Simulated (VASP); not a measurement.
A run of VASP 6.6.1:

File INCAR:

```
SYSTEM = MgO
  PREC = Accurate
  ENCUT = 520
  EDIFF = 1E-6
  ISMEAR = 0
  SIGMA = 0.05
  LREAL = .FALSE.
  LASPH = .TRUE.
  NELM = 100
  ALGO = Normal
  ISIF = 2
  LWAVE = .FALSE.
  LCHARG = .TRUE.
  GGA = PE
  LELF = .TRUE.
  LVHAR = .TRUE.
  NBANDS = 26
```

The input KPOINTS:

```
Automatic mesh
0
G
  8 8 8
  0 0 0
```

POSCAR

```
MgO
1.0
    3.5213164963      0.0000000000      0.0000000000
    1.7606582482     -3.0495495405     -4.2393824239
    1.7606582481      3.0495495406     -4.2393824239
Mg O
4 4
Direct
    0.8777949055      0.4555384278      0.7888717612
    0.3777949055      0.9555384278      0.2888717612
    0.1277949055      0.5388717612      0.2055384278
    0.6277949055      0.0388717612      0.7055384278
    0.6207540985      0.7125792348      0.0459125682
    0.1207540985      0.2125792348      0.5459125682
    0.3707540985      0.2959125682      0.9625792348
    0.8707540985      0.7959125682      0.4625792348
```

Potentials or basis: VASP PAW PBE potentials, release 64 (Mg, O).

Launch:

```bash
$ cat potpaw_PBE.64/Mg/POTCAR potpaw_PBE.64/O/POTCAR > POTCAR
$ mpirun -np 1 vasp_std > vasp.out
```

Hardware: 1 thread of Intel(R) Xeon(R) 6975P-C (Granite Rapids), on a shared host.

Problem. Estimate the wall time of this run.

Solution. Run time: 120 s on 1 thread of Intel(R) Xeon(R) 6975P-C (Granite Rapids) (shared host), peak memory 0.33 GiB. Counts: scf iterations 14, k points 95.
